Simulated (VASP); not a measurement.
# Sn (Im-3m) in VASP: band structure with PBEsol

Aim: the band structure of Sn with PBEsol.

Everything below comes from runs of VASP 6.6.1. Logs are shortened: lines on timing, memory, paths and dates and some standing lists are left out, and cuts for length are marked.

**1. The cell of the first run**

The structure is cubic, space group Im-3m (No. 229). The conventional cell has a = 3.789 Å, b = 3.789 Å, c = 3.789 Å, α = 90.00°, β = 90.00°, γ = 90.00°. Within 4.3 Å of Sn (site symmetry m-3m) lie 14 Sn at 3.28 to 3.79 Å.

This isn't the form of Sn at room conditions, which is tetragonal (white tin).

**2. Band structure, PBEsol**

INCAR

```
SYSTEM = Sn
GGA = PS ; ISMEAR = 0
SIGMA = 0.04 ; LWAVE = .False.
LCHARG = .False. ; NBANDS = 18
PREC = Accurate ; LASPH = .True.
LREAL = .False. ; ALGO = Normal
EDIFF = 1E-7 ; NELM = 120
GGA_COMPAT = .False. ; ENCUT = 480
```

KPOINTS

```
Automatic mesh
0
Gamma
  23 23 23
  0 0 0
```

KPOINTS_OPT

```
path GHNGPH,PN
12
line-mode
reciprocal
 0.0000000000  0.0000000000  0.0000000000  G
 0.5000000000 -0.5000000000  0.5000000000  H

 0.5000000000 -0.5000000000  0.5000000000  H
 0.0000000000  0.0000000000  0.5000000000  N

 0.0000000000  0.0000000000  0.5000000000  N
 0.0000000000  0.0000000000  0.0000000000  G

 0.0000000000  0.0000000000  0.0000000000  G
 0.2500000000  0.2500000000  0.2500000000  P

 0.2500000000  0.2500000000  0.2500000000  P
 0.5000000000 -0.5000000000  0.5000000000  H

 0.2500000000  0.2500000000  0.2500000000  P
 0.0000000000  0.0000000000  0.5000000000  N
```

POSCAR

```
Sn
1.0
   -1.8946518192      1.8946518192      1.8946518192
    1.8946518192     -1.8946518192      1.8946518192
    1.8946518192      1.8946518192     -1.8946518192
Sn
1
Direct
    0.0000000000      0.0000000000      0.0000000000
```

Potentials or basis: VASP PAW PBE potentials, release 64 (Sn_d).

Started as:

```bash
cat potpaw_PBE.64/Sn_d/POTCAR > POTCAR
mpirun -np 1 vasp_std > vasp.out
```

OUTCAR:

```text
SYSTEM = Sn
   GGA = PS
   ISMEAR = 0
   PREC = Accurate
   LASPH = .True.
   LREAL = .False.
   EDIFF = 1E-7
   NELM = 120
   ENCUT = 480

 ion  position               nearest neighbor table
   1  0.000  0.000  0.000-

  LATTYP: Found a body centered cubic cell.
 ALAT       =     3.7893036384

  Lattice vectors:

 A1 = (  -1.8946518192,   1.8946518192,   1.8946518192)
 A2 = (   1.8946518192,  -1.8946518192,   1.8946518192)
 A3 = (   1.8946518192,   1.8946518192,  -1.8946518192)

Analysis of symmetry for initial positions (statically):
=====================================================================
 Subroutine PRICEL returns:
 Original cell was already a primitive cell.

 Routine SETGRP: Setting up the symmetry group for a
 body centered cubic supercell.

 Subroutine GETGRP returns: Found 48 space group operations
 (whereof 48 operations were pure point group operations)
 out of a pool of 48 trial point group operations.

The static configuration has the point symmetry O_h .

Analysis of symmetry for dynamics (positions and initial velocities):
=====================================================================
 Subroutine PRICEL returns:
 Original cell was already a primitive cell.

 Routine SETGRP: Setting up the symmetry group for a
 body centered cubic supercell.

 Subroutine GETGRP returns: Found 48 space group operations
 (whereof 48 operations were pure point group operations)
 out of a pool of 48 trial point group operations.

The dynamic configuration has the point symmetry O_h .

 Subroutine INISYM returns: Found 48 space group operations
 (whereof 48 operations are pure point group operations),
 and found     1 'primitive' translations

----------------------------------------------------------------------------------------

                                     Primitive cell

  volume of cell :      27.2050

  direct lattice vectors                    reciprocal lattice vectors
    -1.894651819  1.894651819  1.894651819     0.000000000  0.263900731  0.263900731
     1.894651819 -1.894651819  1.894651819     0.263900731  0.000000000  0.263900731
     1.894651819  1.894651819 -1.894651819     0.263900731  0.263900731  0.000000000

  length of vectors
     3.281633214  3.281633214  3.281633214     0.373211993  0.373211993  0.373211993

  position of ions in fractional coordinates (direct lattice)
     0.000000000  0.000000000  0.000000000

  ion indices of the primitive-cell ions
   primitive index   ion index
                 1           1

----------------------------------------------------------------------------------------

 KPOINTS: Automatic mesh

Automatic generation of k-mesh.
 Grid dimensions read from file:
 generate k-points for:   23   23   23

 Generating k-lattice:

  Cartesian coordinates                     Fractional coordinates (reciprocal lattice)
     0.000000000  0.011473945  0.011473945     0.043478261  0.000000000  0.000000000
     0.011473945  0.000000000  0.011473945     0.000000000  0.043478261  0.000000000
     0.011473945  0.011473945  0.000000000     0.000000000  0.000000000  0.043478261

  Length of vectors
     0.016226608  0.016226608  0.016226608

  Shift w.r.t. Gamma in fractional coordinates (k-lattice)
     0.000000000  0.000000000  0.000000000

 Subroutine IBZKPT returns following result:
 ===========================================

 Found    364 irreducible k-points:

 Following reciprocal coordinates:
            Coordinates               Weight
  0.000000  0.000000  0.000000      1.000000
  0.043478  0.000000  0.000000     12.000000
  0.086957  0.000000  0.000000     12.000000
  0.130435  0.000000  0.000000     12.000000
  0.173913  0.000000  0.000000     12.000000
  0.217391  0.000000  0.000000     12.000000
[... 16 lines left out ...]
  0.478261  0.043478  0.000000     24.000000
  0.086957  0.086957  0.000000     24.000000
 [... further k-points ...]
   k-points           NKPTS =    364   k-points in BZ     NKDIM =    364   number of bands    NBANDS=     18
   number of dos      NEDOS =    301   number of ions     NIONS =      1
   total plane-waves  NPLWV =  13824
   dimension x,y,z NGX =    24 NGY =   24 NGZ =   24
   dimension x,y,z NGXF=    48 NGYF=   48 NGZF=   48
   ions per type =               1
   NGX,Y,Z   is equivalent  to a cutoff of  12.16, 12.16, 12.16 a.u.
   NGXF,Y,Z  is equivalent  to a cutoff of  24.32, 24.32, 24.32 a.u.
 SYSTEM =  Sn
   PREC   = accura    normal or accurate (medium, high low for compatibility)
   ISTART =      0    job   : 0-new  1-cont  2-samecut
   ICHARG =      2    charge: 1-file 2-atom 10-const
   ISPIN  =      1    spin polarized calculation?
   LNONCOLLINEAR =      F non collinear calculations
   LSORBIT =      F    spin-orbit coupling
   LASPH  =      T    aspherical Exc in radial PAW
   ENCUT  =  480.0 eV  35.28 Ry    5.94 a.u.   5.86  5.86  5.86*2*pi/ulx,y,z
   NELM   =    120;   NELMIN=  2; NELMDL= -5     # of ELM steps
   EDIFF  = 0.1E-06   stopping-criterion for ELM
   LREAL  =      F    real-space projection
   EDIFFG = 0.1E-05   stopping-criterion for IOM
   NSW    =      0    number of steps for IOM
   IBRION =     -1    ionic relax: 0-MD 1-quasi-New 2-CG
   NFREE  =      0    steps in history (QN), initial steepest desc. (CG)
   ISIF   =      2    stress and relaxation
   ISYM   =      2    0-nonsym 1-usesym 2-fastsym
   POTIM  = 0.5000    time-step for ionic-motion
   TEBEG  =    0.0;   TEEND  =   0.0 temperature during run

   SCALEE = 1.0000    scale energy and forces
   PSTRESS=    0.0 pullay stress
   NELECT =      14.0000    total number of electrons
   NUPDOWN=      -1.0000    fix difference up-down
   EMIN   =  10.00;   EMAX   =-10.00  energy-range for DOS
   EFERMI =   0.00;   METHOD = LEGACY
   ISMEAR =     0;   SIGMA  =   0.04  broadening in eV -4-tet -1-fermi 0-gaus
   EFERMI_NEDOS =   21; number of points for ismear=-14 and -15
   IALGO  =     38    algorithm
   IMIX   =      4    mixing-type and parameters
     AMIX     =   0.40;   BMIX     =  1.00
     AMIX_MAG =   1.60;   BMIX_MAG =  1.00
  volume/ion in A,a.u.               =      27.20       183.59
  Fermi-wavevector in a.u.,A,eV,Ry     =   1.311902  2.479136 23.416813  1.721087
  Thomas-Fermi vector in A             =   2.442332
   LORBIT       =      0    0 simple, 1 ext, 2 COOP (PROOUT), +10 PAW based schemes
   GGA     = PS    functional components
   LHFCALC =     F    Hartree Fock is set to
   AEXX    =    0.0000 exact exchange contribution
   IVDW    =     0    specifies the selected vdW correction
   LEPSILON=     F    determine dielectric tensor
   LRPA    =     F    only Hartree local field effects (RPA)

   CSHIFT  =0.1000    complex shift for real part using Kramers Kronig

   OMEGAMAX=  -1.0    maximum frequency
 non-spin polarized calculation
 Gauss-broadening in eV      SIGMA  =   0.04
  energy-cutoff  :      480.00
  volume of cell :       27.20
 maximum number of plane-waves:       682
   NGX = 11   NGY = 11   NGZ = 11

 number of electron      13.9999996 magnetization

 Free energy of the ion-electron system (eV)
  ---------------------------------------------------
  ext. energy  EPLUGINS =         0.00000000
  ---------------------------------------------------
  free energy    TOTEN  =        -4.22164267 eV

  energy without entropy =       -4.22092034  energy(sigma->0) =       -4.22128151

 E-fermi :   7.8860     XC(G=0): -10.5013

 val. band max:        7.8769385587   @ k =  -0.4348   0.4783   0.3043
 cond. band min:       7.8875085020   @ k =  -0.2609   0.4783   0.0435
 fundamental gap:      0.0105699432
 Fermi energy:         7.8860022480

 k-point     1 :       0.0000    0.0000    0.0000
  band No.  band energies     occupation
      1     -13.5288      2.00000
      2     -13.5288      2.00000
      3     -13.5288      2.00000
      4     -13.3892      2.00000
      5     -13.3892      2.00000
      6      -3.1747      2.00000
[... 10 lines left out ...]
     17      21.8783      0.00000
     18      22.9276      0.00000

 k-point     2 :       0.0435    0.0000    0.0000
  band No.  band energies     occupation
      1     -13.5297      2.00000
      2     -13.5275      2.00000
      3     -13.5248      2.00000
      4     -13.3902      2.00000
      5     -13.3894      2.00000
      6      -3.1335      2.00000
[... 10 lines left out ...]
     17      22.4523      0.00000
     18      23.1634      0.00000

 k-point     3 :       0.0870    0.0000    0.0000
  band No.  band energies     occupation
      1     -13.5322      2.00000
      2     -13.5239      2.00000
      3     -13.5129      2.00000
      4     -13.3930      2.00000
      5     -13.3897      2.00000
      6      -3.0100      2.00000
[... 10 lines left out ...]
     17      23.3893      0.00000
     18      24.1908      0.00000

 k-point     4 :       0.1304    0.0000    0.0000
  band No.  band energies     occupation
      1     -13.5361      2.00000
      2     -13.5185      2.00000
      3     -13.4940      2.00000
      4     -13.3971      2.00000
      5     -13.3902      2.00000
      6      -2.8038      2.00000
[... 10 lines left out ...]
     17      24.2211      0.00000
     18      25.8720      0.00000

 k-point     5 :       0.1739    0.0000    0.0000
  band No.  band energies     occupation
      1     -13.5413      2.00000
      2     -13.5124      2.00000
      3     -13.4695      2.00000
      4     -13.4018      2.00000
      5     -13.3909      2.00000
      6      -2.5150      2.00000
[... 10 lines left out ...]
     17      25.1885      0.00000
     18      27.7306      0.00000

 k-point     6 :       0.2174    0.0000    0.0000
  band No.  band energies     occupation
      1     -13.5472      2.00000
      2     -13.5070      2.00000
      3     -13.4410      2.00000
      4     -13.4058      2.00000
      5     -13.3917      2.00000
      6      -2.1437      2.00000
[... 10 lines left out ...]
     17      26.2674      0.00000
     18      29.6530      0.00000

 k-point     7 :       0.2609    0.0000    0.0000
  band No.  band energies     occupation
      1     -13.5534      2.00000
      2     -13.5036      2.00000
      3     -13.4107      2.00000
      4     -13.4080      2.00000
      5     -13.3925      2.00000
      6      -1.6907      2.00000
[... 10 lines left out ...]
     17      27.3808      0.00000
     18      30.9305      0.00000

 k-point     8 :       0.3043    0.0000    0.0000
  band No.  band energies     occupation
      1     -13.5595      2.00000
      2     -13.5029      2.00000
      3     -13.4077      2.00000
      4     -13.3933      2.00000
      5     -13.3807      2.00000
      6      -1.1581      2.00000
[... 10 lines left out ...]
     17      28.2663      0.00000
     18      29.8621      0.00000
[... 229 lines left out ...]
     17      29.1081      0.00000
     18      29.8711      0.00000

 k-point    20 :       0.3478    0.0435    0.0000
  band No.  band energies     occupation
      1     -13.5657      2.00000
      2     -13.5051      2.00000
      3     -13.4044      2.00000
      4     -13.3947      2.00000
      5     -13.3420      2.00000
      6      -0.1927      2.00000
[... 10 lines left out ...]
     17      29.0458      0.00000
     18      30.5464      0.00000

 k-point    21 :       0.3913    0.0435    0.0000
  band No.  band energies     occupation
      1     -13.5696      2.00000
      2     -13.5078      2.00000
      3     -13.4011      2.00000
      4     -13.3952      2.00000
      5     -13.3229      2.00000
      6       0.4968      2.00000
[... 10 lines left out ...]
     17      30.2118      0.00000
     18      31.7307      0.00000

 k-point    22 :       0.4348    0.0435    0.0000
  band No.  band energies     occupation
      1     -13.5720      2.00000
      2     -13.5099      2.00000
      3     -13.3985      2.00000
      4     -13.3956      2.00000
      5     -13.3108      2.00000
      6       1.1644      2.00000
[... 10 lines left out ...]
     17      31.3038      0.00000
     18      32.6612      0.00000

 k-point    23 :       0.4783    0.0435    0.0000
  band No.  band energies     occupation
      1     -13.5728      2.00000
      2     -13.5107      2.00000
      3     -13.3975      2.00000
      4     -13.3959      2.00000
      5     -13.3067      2.00000
      6       1.5170      2.00000
[... 10 lines left out ...]
     17      31.8778      0.00000
     18      32.9148      0.00000

 k-point    24 :       0.0870    0.0870    0.0000
  band No.  band energies     occupation
      1     -13.5331      2.00000
      2     -13.5220      2.00000
      3     -13.4820      2.00000
      4     -13.3994      2.00000
      5     -13.3906      2.00000
      6      -2.6801      2.00000
[... 10 lines left out ...]
     17      25.8925      0.00000
     18      26.0673      0.00000

 [... further k-points ...]

------------------------ aborting loop because EDIFF is reached ----------------------------------------

  FORCE on cell =-STRESS in cart. coord.  units (eV):
  Direction    XX          YY          ZZ          XY          YZ          ZX
  --------------------------------------------------------------------------------------
  -------------------------------------------------------------------------------------
  Total       -0.3448128     -0.3448128     -0.3448128     -0.0000000      0.0000000      0.0000000
  in kB      -20.3069990    -20.3069990    -20.3069990     -0.0000000      0.0000000      0.0000000
  external PRESSURE =     -20.3069990 kB  Pullay stress =       0.0000000 kB

 VOLUME and BASIS-vectors are now :
 -----------------------------------------------------------------------------
  energy-cutoff  :      480.00
  volume of cell :       27.20
      direct lattice vectors                 reciprocal lattice vectors
    -1.894651819  1.894651819  1.894651819     0.000000000  0.263900731  0.263900731
     1.894651819 -1.894651819  1.894651819     0.263900731  0.000000000  0.263900731
     1.894651819  1.894651819 -1.894651819     0.263900731  0.263900731  0.000000000

 POSITION                                       TOTAL-FORCE (eV/Angst)
 -----------------------------------------------------------------------------------
      0.00000      0.00000      0.00000         0.000000      0.000000     -0.000000
 -----------------------------------------------------------------------------------
    total drift:                               -0.000000      0.000000      0.000000

  FREE ENERGIE OF THE ION-ELECTRON SYSTEM (eV)
  ---------------------------------------------------
  free  energy   TOTEN  =        -4.2216426738 eV

  energy  without entropy=       -4.2209203412  energy(sigma->0) =       -4.22128151
```

It took 37 s on 1 thread of Intel Xeon 6975P-C (Granite Rapids), shared host; peak memory 0.32 GiB.

Results:

- Free energy: -4.2216 eV
- Pressure: -2.0 GPa
- Band gap along the path: zero within the smearing

Levels at the corners of the path, in eV from the Fermi level:
```tsv
point	band 3	band 4	band 5	band 6	band 7	band 8	band 9	band 10	band 11	band 12
Γ	-21.41	-21.28	-21.28	-11.06	7.97	7.97	7.97	12.15	12.15	12.15
H	-21.21	-21.21	-21.21	-2.47	-0.45	-0.45	-0.45	3.87	3.87	18.25
H	-21.21	-21.21	-21.21	-2.47	-0.45	-0.45	-0.45	3.87	3.87	18.25
N	-21.28	-21.28	-21.19	-6.39	-4.39	3.63	5.46	7.98	8.29	14.99
N	-21.28	-21.28	-21.19	-6.39	-4.39	3.63	5.46	7.98	8.29	14.99
Γ	-21.41	-21.28	-21.28	-11.06	7.97	7.97	7.97	12.15	12.15	12.15
Γ	-21.41	-21.28	-21.28	-11.06	7.97	7.97	7.97	12.15	12.15	12.15
P	-21.35	-21.28	-21.28	-5.12	-1.42	-1.42	-1.42	17.89	17.89	17.89
P	-21.35	-21.28	-21.28	-5.12	-1.42	-1.42	-1.42	17.89	17.89	17.89
H	-21.21	-21.21	-21.21	-2.47	-0.45	-0.45	-0.45	3.87	3.87	18.25
P	-21.35	-21.28	-21.28	-5.12	-1.42	-1.42	-1.42	17.89	17.89	17.89
N	-21.28	-21.28	-21.19	-6.39	-4.39	3.63	5.46	7.98	8.29	14.99
```

Caveat: the PAW data sets were made with another functional, which shifts forces and pressure a little; spin-orbit coupling is left out, which moves the levels of the heavy elements.
